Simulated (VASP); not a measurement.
# MoS2 (R-3m) in VASP: a series of runs, part 2 of 2

VASP 6.6.1. The steps go on from the part before.

### 5 Single point, revPBE, collinear spin (22.34 Å³/atom)

This run uses another cell than the first one, of 22.34 Å³/atom.

Input file INCAR:

```
SYSTEM = MoS2
PREC = Accurate ; ENCUT = 500
EDIFF = 1E-6 ; ISMEAR = 0
SIGMA = 0.05 ; LREAL = .False.
LASPH = .True. ; NELM = 200
ALGO = Normal ; ISIF = 2
LWAVE = .False. ; LCHARG = .False.
ISPIN = 2 ; MAGMOM = 0.05 0 0
LORBIT = 11 ; LMAXMIX = 4
GGA = RE ; NBANDS = 24
GGA_COMPAT = .False.
```

Input file KPOINTS:

```
regular mesh
0
Gamma
  8 8 8
  0 0 0
```

Input file POSCAR:

```
MoS2
1.0
    1.6101132524      0.9295993197      7.4638549525
   -1.6101132524      0.9295993197      7.4638549525
    0.0000000000     -1.8591986394      7.4638549525
Mo S
1 2
Direct
    0.0000000000      0.0000000000      0.0000000000
    0.7370131795      0.7370131795      0.7370131795
    0.2629868205      0.2629868205      0.2629868205
```

Potentials or basis: VASP PAW PBE potentials, release 64 (Mo_sv, S).

Command:

```console
> cat potpaw_PBE.64/Mo_sv/POTCAR potpaw_PBE.64/S/POTCAR > POTCAR
> mpirun -np 1 vasp_std > vasp.out
```

OUTCAR:

```text
SYSTEM = MoS2
   PREC = Accurate
   ENCUT = 500
   EDIFF = 1E-6
   ISMEAR = 0
   LREAL = .False.
   LASPH = .True.
   NELM = 200
   ISIF = 2
   ISPIN = 2
   LORBIT = 11
   GGA = RE

 ion  position               nearest neighbor table
   1  0.000  0.000  0.000-   2 2.44   2 2.44   3 2.44   3 2.44   2 2.44   3 2.44
   2  0.737  0.737  0.737-   1 2.44   1 2.44   1 2.44
   3  0.263  0.263  0.263-   1 2.44   1 2.44   1 2.44

  LATTYP: Found a trigonal (rhomboedric) cell.
 ALAT       =     7.6919276084
 COS(alpha) =     0.9123660337

  Lattice vectors:

 A1 = (   1.6101132524,   0.9295993197,   7.4638549525)
 A2 = (  -1.6101132524,   0.9295993197,   7.4638549525)
 A3 = (   0.0000000000,  -1.8591986394,   7.4638549525)

Analysis of symmetry for initial positions (statically):
=====================================================================
 Subroutine PRICEL returns:
 Original cell was already a primitive cell.

 Routine SETGRP: Setting up the symmetry group for a
 trigonal (rhombohedral) supercell.

 Subroutine GETGRP returns: Found 12 space group operations
 (whereof 12 operations were pure point group operations)
 out of a pool of 12 trial point group operations.

The static configuration has the point symmetry D_3d.

Analysis of symmetry for dynamics (positions and initial velocities):
=====================================================================
 Subroutine PRICEL returns:
 Original cell was already a primitive cell.

 Routine SETGRP: Setting up the symmetry group for a
 trigonal (rhombohedral) supercell.

 Subroutine GETGRP returns: Found 12 space group operations
 (whereof 12 operations were pure point group operations)
 out of a pool of 12 trial point group operations.

The dynamic configuration has the point symmetry D_3d.

Analysis of structural, dynamic, and magnetic symmetry:
=====================================================================
 Subroutine PRICEL returns:
 Original cell was already a primitive cell.

 Routine SETGRP: Setting up the symmetry group for a
 trigonal (rhombohedral) supercell.

 Subroutine GETGRP returns: Found 12 space group operations
 (whereof 12 operations were pure point group operations)
 out of a pool of 12 trial point group operations.

The overall configuration has the point symmetry D_3d.

 Subroutine INISYM returns: Found 12 space group operations
 (whereof 12 operations are pure point group operations),
 and found     1 'primitive' translations

----------------------------------------------------------------------------------------

                                     Primitive cell

  volume of cell :      67.0296

  direct lattice vectors                    reciprocal lattice vectors
     1.610113252  0.929599320  7.463854953     0.310537162  0.179288714  0.044659675
    -1.610113252  0.929599320  7.463854953    -0.310537162  0.179288714  0.044659675
     0.000000000 -1.859198639  7.463854953     0.000000000 -0.358577428  0.044659675

  length of vectors
     7.691927608  7.691927608  7.691927608     0.361347836  0.361347836  0.361347836
[... 69 lines left out ...]
   dimension x,y,z NGXF=   112 NGYF=  112 NGZF=  112
   ions per type =               1   2
   NGX,Y,Z   is equivalent  to a cutoff of  12.10, 12.10, 12.10 a.u.
   NGXF,Y,Z  is equivalent  to a cutoff of  24.21, 24.21, 24.21 a.u.
 SYSTEM =  MoS2
   PREC   = accura    normal or accurate (medium, high low for compatibility)
   ISTART =      0    job   : 0-new  1-cont  2-samecut
   ICHARG =      2    charge: 1-file 2-atom 10-const
   ISPIN  =      2    spin polarized calculation?
   LNONCOLLINEAR =      F non collinear calculations
   LSORBIT =      F    spin-orbit coupling
   LASPH  =      T    aspherical Exc in radial PAW
   ENCUT  =  500.0 eV  36.75 Ry    6.06 a.u.  14.02 14.02 14.02*2*pi/ulx,y,z
   NELM   =    200;   NELMIN=  2; NELMDL= -5     # of ELM steps
   EDIFF  = 0.1E-05   stopping-criterion for ELM
   LREAL  =      F    real-space projection
   EDIFFG = 0.1E-04   stopping-criterion for IOM
   NSW    =      0    number of steps for IOM
   IBRION =     -1    ionic relax: 0-MD 1-quasi-New 2-CG
   NFREE  =      0    steps in history (QN), initial steepest desc. (CG)
   ISIF   =      2    stress and relaxation
   ISYM   =      2    0-nonsym 1-usesym 2-fastsym
   POTIM  = 0.5000    time-step for ionic-motion
   TEBEG  =    0.0;   TEEND  =   0.0 temperature during run
   PSTRESS=    0.0 pullay stress
   NELECT =      26.0000    total number of electrons
   NUPDOWN=      -1.0000    fix difference up-down
   EMIN   =  10.00;   EMAX   =-10.00  energy-range for DOS
   EFERMI =   0.00;   METHOD = LEGACY
   ISMEAR =     0;   SIGMA  =   0.05  broadening in eV -4-tet -1-fermi 0-gaus
   EFERMI_NEDOS =   21; number of points for ismear=-14 and -15
   IALGO  =     38    algorithm
   IMIX   =      4    mixing-type and parameters
     AMIX     =   0.40;   BMIX     =  1.00
     AMIX_MAG =   1.60;   BMIX_MAG =  1.00
  volume/ion in A,a.u.               =      22.34       150.78
  Fermi-wavevector in a.u.,A,eV,Ry     =   1.193925  2.256191 19.394520  1.425457
  Thomas-Fermi vector in A             =   2.329928
   LORBIT       =     11    0 simple, 1 ext, 2 COOP (PROOUT), +10 PAW based schemes
   GGA     = RE    functional components
   LHFCALC =     F    Hartree Fock is set to
   AEXX    =    0.0000 exact exchange contribution
   IVDW    =     0    specifies the selected vdW correction
   LEPSILON=     F    determine dielectric tensor
   LRPA    =     F    only Hartree local field effects (RPA)
 spin polarized calculation
 Gauss-broadening in eV      SIGMA  =   0.05
  energy-cutoff  :      500.00
  volume of cell :       67.03
 maximum number of plane-waves:      1728
   NGX = 29   NGY = 29   NGZ = 29

 number of electron      26.0000001 magnetization       0.0000803

 Free energy of the ion-electron system (eV)
  ---------------------------------------------------
  ext. energy  EPLUGINS =         0.00000000
  ---------------------------------------------------
  free energy    TOTEN  =       -19.98434145 eV

  energy without entropy =      -19.98126463  energy(sigma->0) =      -19.98280304

 E-fermi :   5.2043     XC(G=0):  -9.1324

 val. band max:        5.1946529015   @ k =  -0.2500   0.5000   0.2500
 cond. band min:       5.3108724235   @ k =   0.1250  -0.0000   0.0000
 fundamental gap:      0.1162195219
 Fermi energy:         5.2043406441

 spin component 1

 k-point     1 :       0.0000    0.0000    0.0000
  band No.  band energies     occupation
      1     -56.6176      1.00000
      2     -30.6261      1.00000
      3     -30.6146      1.00000
      4     -30.6146      1.00000
      5      -9.4904      1.00000
      6      -8.3415      1.00000
[... 637 lines left out ...]
     23      16.0388      0.00000
     24      17.1911      0.00000

 [... further k-points ...]

 spin component 2

 k-point     1 :       0.0000    0.0000    0.0000
  band No.  band energies     occupation
      1     -56.6175      1.00000
      2     -30.6261      1.00000
      3     -30.6146      1.00000
      4     -30.6146      1.00000
      5      -9.4904      1.00000
      6      -8.3415      1.00000
[... 637 lines left out ...]
     23      16.0388      0.00000
     24      17.1911      0.00000

 [... further k-points ...]
[... 5 lines left out ...]
  --------------------------------------------------------------------------------------
  -------------------------------------------------------------------------------------
  Total        0.0980863      0.0980863      0.0560514      0.0000000      0.0000000      0.0000000
  in kB        2.3445099      2.3445099      1.3397694      0.0000000      0.0000000      0.0000000
  external PRESSURE =       2.0095964 kB  Pullay stress =       0.0000000 kB

 VOLUME and BASIS-vectors are now :
 -----------------------------------------------------------------------------
  energy-cutoff  :      500.00
  volume of cell :       67.03
      direct lattice vectors                 reciprocal lattice vectors
     1.610113252  0.929599320  7.463854953     0.310537162  0.179288714  0.044659675
    -1.610113252  0.929599320  7.463854953    -0.310537162  0.179288714  0.044659675
     0.000000000 -1.859198639  7.463854953     0.000000000 -0.358577428  0.044659675

 POSITION                                       TOTAL-FORCE (eV/Angst)
 -----------------------------------------------------------------------------------
      0.00000      0.00000      0.00000         0.000000      0.000000      0.000000
      0.00000      0.00000     16.50288         0.000000     -0.000000     -0.020723
      0.00000      0.00000      5.88869         0.000000      0.000000      0.020723
 -----------------------------------------------------------------------------------
    total drift:                                0.000000      0.000000     -0.000000

  FREE ENERGIE OF THE ION-ELECTRON SYSTEM (eV)
  ---------------------------------------------------
  free  energy   TOTEN  =       -19.9843414516 eV

  energy  without entropy=      -19.9812646253  energy(sigma->0) =      -19.98280304

 total charge

# of ion       s       p       d       tot
------------------------------------------
    1        2.284   6.206   3.855  12.345
    2        1.367   2.325   0.000   3.692
    3        1.367   2.325   0.000   3.692
--------------------------------------------------
tot          5.018  10.857   3.855  19.730

 magnetization (x)

# of ion       s       p       d       tot
------------------------------------------
    1        0.000   0.000   0.000   0.000
    2       -0.000   0.000   0.000  -0.000
    3       -0.000   0.000   0.000  -0.000
--------------------------------------------------
tot          0.000   0.000   0.000   0.000
```

OSZICAR:

```text
N       E                     dE             d eps       ncg     rms          rms(c)
DAV:   1     0.173132230139E+03    0.17313E+03   -0.12265E+04  6400   0.946E+02
DAV:   2    -0.143867726221E+02   -0.18752E+03   -0.18087E+03  7712   0.264E+02
DAV:   3    -0.215434023627E+02   -0.71566E+01   -0.70958E+01  8048   0.480E+01
DAV:   4    -0.216364925643E+02   -0.93090E-01   -0.93051E-01  7160   0.581E+00
DAV:   5    -0.216384746608E+02   -0.19821E-02   -0.19820E-02  8256   0.821E-01    0.225E+01
DAV:   6    -0.206761569192E+02    0.96232E+00   -0.14678E+01  6664   0.181E+01    0.977E+00
DAV:   7    -0.201734722213E+02    0.50268E+00   -0.71197E+00  6480   0.120E+01    0.642E+00
DAV:   8    -0.199840320032E+02    0.18944E+00   -0.95685E-01  7336   0.459E+00    0.159E+00
DAV:   9    -0.199849950510E+02   -0.96305E-03   -0.29705E-02  7520   0.971E-01    0.628E-01
DAV:  10    -0.199840599290E+02    0.93512E-03   -0.85943E-03  7248   0.493E-01    0.136E-01
DAV:  11    -0.199842505058E+02   -0.19058E-03   -0.44261E-04  7040   0.121E-01    0.678E-02
DAV:  12    -0.199842808184E+02   -0.30313E-04   -0.10802E-04  7296   0.547E-02    0.236E-02
DAV:  13    -0.199843154193E+02   -0.34601E-04   -0.43710E-05  6616   0.391E-02    0.130E-02
DAV:  14    -0.199843391271E+02   -0.23708E-04   -0.35084E-05  6472   0.355E-02    0.689E-03
DAV:  15    -0.199843410051E+02   -0.18780E-05   -0.17341E-06  7312   0.856E-03    0.215E-03
DAV:  16    -0.199843414516E+02   -0.44652E-06   -0.54957E-07  5488   0.492E-03
   1 F= -.19984341E+02 E0= -.19982803E+02  d E =-.307683E-02  mag=     0.0000
```

stdout:

```text
POSCAR found type information on POSCAR MoS
 POSCAR found :  2 types and       3 ions
 scaLAPACK will be used
 -----------------------------------------------------------------------------
|                                                                             |
|                                                                             |
|     You enforced a specific xc type in the INCAR file but a different       |
|     I HOPE YOU KNOW WHAT YOU ARE DOING!                                     |
|                                                                             |
 -----------------------------------------------------------------------------

 LDA part: xc-table for (Slater+PW92), standard interpolation
 POSCAR, INCAR and KPOINTS ok, starting setup
 FFT: planning ... GRIDC
 FFT: planning ... GRID_SOFT
 FFT: planning ... GRID
 WAVECAR not read
 entering main loop
```

It took 32 min on 1 thread of Oxide Virtual Turin-like, shared host; peak memory 0.59 GiB.

Results:

- Free energy: -19.9843 eV
- Pressure: 0.2 GPa
- Largest force: 0.021 eV/Å
- Band gap on the k mesh: zero (filled and empty bands overlap)
- Net moment: 0.00 μB per cell
- Valence electrons inside the program's atomic spheres: Mo 12.35; S 3.69

Forces on the atoms (eV/Å):
```
Mo   0.000  0.000  0.000
S    0.000  0.000 -0.021
S    0.000  0.000  0.021
```

Caveat: the PAW data sets were made with another functional, which shifts forces and pressure a little.

### 6 The runs side by side

```tsv
level	cell	k mesh	cutoff (eV)	gap on the mesh (eV)	pressure (GPa)	moment (μB)	largest force (eV/Å)
PBE+D3(BJ)	a = 6.293 Å, angles 29.2°, 3 atoms, atomic positions A	8 × 8 × 8	520	none	-3.5	0.00	0.32
revPBE	a = 8.258 Å, angles 22.5°, 3 atoms, atomic positions B	8 × 8 × 8	500	none	-0.1	0.00	0.01
PBE	a = 6.385 Å, angles 28.8°, 3 atoms, atomic positions C	10 × 10 × 10	500	none	1.8	0.00	0.03
revPBE	a = 7.692 Å, angles 24.2°, 3 atoms, atomic positions D	8 × 8 × 8	500	none	0.2	0.00	0.02
```

Alike in all rows: task single point; potentials or basis VASP PAW PBE potentials, release 64 (Mo_sv, S); spin collinear; smearing gaussian 0.05 eV.

Caveats: the PAW data sets were made with another functional, which shifts forces and pressure a little (at least some runs); three body term missing (at least some runs); the cell stands under tension (at least some runs).

Total energies depend on the potentials used, so only differences within one code and one set of settings carry meaning.

The gap in the log of VASP goes by the Fermi energy; the results here count the filled bands.